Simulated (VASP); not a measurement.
Crystal: Pt.

```
Pt
1.0
     2.81580    0.00000    0.00000
    -1.40790    2.43855    0.00000
     0.00000    0.00000    4.56159
Pt
2
Direct
  0.33333 0.66667 0.25000
  0.66667 0.33333 0.75000
```

This isn't the form of Pt at room conditions, which is fcc.

| Item | Value |
| --- | --- |
| Program | VASP 6.6.1 |
| Task | relaxation of cell and atoms |
| Functional | PBE |
| Potentials or basis | VASP PAW PBE potentials, release 64 (Pt) |
| Cutoff | 600 eV |
| k mesh | 15 × 15 × 8 |
| Occupations | fermi-dirac, width 0.05 eV |
| Spin | no spin polarisation |

At the start: pressure 1.1 GPa; volume 15.66 Å³/atom.

Where does the relaxation end?

Over 8 steps the energy falls by 22.6 meV/atom and the volume is 15.73 Å³/atom (+0.5 %); space group P6_3/mmc (No. 194, to 0.1 Å) before and after.

The path:
| step | energy change (eV) | largest force (eV/Å) | pressure (GPa) | volume (Å³) |
| --- | --- | --- | --- | --- |
| 1 | 0.0000 | 0.0000 | 1.13 | 31.32 |
| 2 | -0.0354 | 0.0000 | -2.83 | 31.81 |
| 3 | -0.0379 | 0.0000 | -3.73 | 31.95 |
| 4 | -0.0297 | 0.0000 | 4.85 | 30.96 |
| 5 | -0.0449 | 0.0000 | -0.46 | 31.54 |
| 6 | -0.0449 | 0.0000 | -0.41 | 31.53 |
| 7 | -0.0451 | 0.0000 | 0.08 | 31.46 |
| 8 | -0.0451 | 0.0000 | 0.02 | 31.47 |

Final structure:
```xyz
2
Lattice="2.7592 0.0000 0.0000 -1.3796 2.3895 0.0000 0.0000 0.0000 4.7728" Properties=species:S:1:pos:R:3 pbc="T T T"
Pt    0.0000    1.5930    1.1932
Pt    1.3796    0.7965    3.5796
```

The PBE cell relaxation behind this (2 atoms in its input) took 3 min of wall time on one MPI rank of Intel Xeon 6975P-C (Granite Rapids). Launch command: `mpirun -np 1 vasp_std > vasp.out`. The host was shared, so the time is rough.
